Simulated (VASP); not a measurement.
**Al: relaxation of cell and atoms with HSE06**

Crystal: Al.

```
CELL_PARAMETERS angstrom
2.72176 0.00000 0.00000
0.00000 2.72176 0.00000
0.00000 0.00000 2.72176
ATOMIC_POSITIONS crystal
Al 0.00000 0.00000 0.00000
```

This isn't the form of Al at room conditions, which is fcc.

```json
{
 "Program": "VASP 6.6.1",
 "Task": "relaxation of cell and atoms",
 "Functional": "HSE06",
 "Potentials or basis": "VASP PAW PBE potentials, release 64 (Al)",
 "Cutoff": "500 eV",
 "k mesh": "5 × 5 × 5",
 "Occupations": "fermi-dirac, width 0.05 eV",
 "Spin": "no spin polarisation",
 "Dipole correction": "no",
 "Grid for exact exchange (PRECFOCK)": "Normal",
 "Further INCAR settings": "ALGO = Normal; EDIFF = 1e-07; IBRION = 2; EDIFFG = -0.01; NSW = 60; ISIF = 3",
 "Share of exact exchange": "0.25",
 "Screening parameter": "0.2079 1/Å"
}
```

```yaml
Relaxed_volume: 19.85 Å³/atom
Relaxed_cell: a = 2.708 Å, b = 2.708 Å, c = 2.708 Å, α = 90.00°, β = 90.00°, γ = 90.00°
Space_group_after_relaxing_to_0.1_Å: Pm-3m (No. 221)
Energy_gained_by_relaxing: 0.8 meV/atom
Ionic_steps: 2
Pressure_after_relaxing: 0.1 GPa
Band_gap_on_the_k_mesh: zero (an odd number of electrons rules out a gap without spin polarisation)
```

The path:
| step | energy change (eV) | largest force (eV/Å) | pressure (GPa) | volume (Å³) |
| --- | --- | --- | --- | --- |
| 1 | 0.0000 | 0.0000 | -0.85 | 20.16 |
| 2 | -0.0008 | 0.0000 | 0.08 | 19.85 |

Final structure:
```
CELL_PARAMETERS angstrom
2.70769 0.00000 0.00000
0.00000 2.70769 0.00000
0.00000 0.00000 2.70769
ATOMIC_POSITIONS crystal
Al 0.00000 0.00000 0.00000
```

Levels at points of the mesh, in eV from the Fermi level:
```tsv
k point	band 1	band 2	band 3	band 4	band 5
(0.00, 0.00, 0.00)	-10.89	9.06	9.06	10.27	10.27
```

It took 34 s on 1 thread of Intel Xeon 8481C, with other jobs on the host, peak memory 0.21 GiB.

Caveat: the k points lie up to 0.46 Å⁻¹ apart in the final cell, too coarse for converged energies and pressures of a metal; the PAW data sets were made with another functional, which shifts forces and pressure a little.
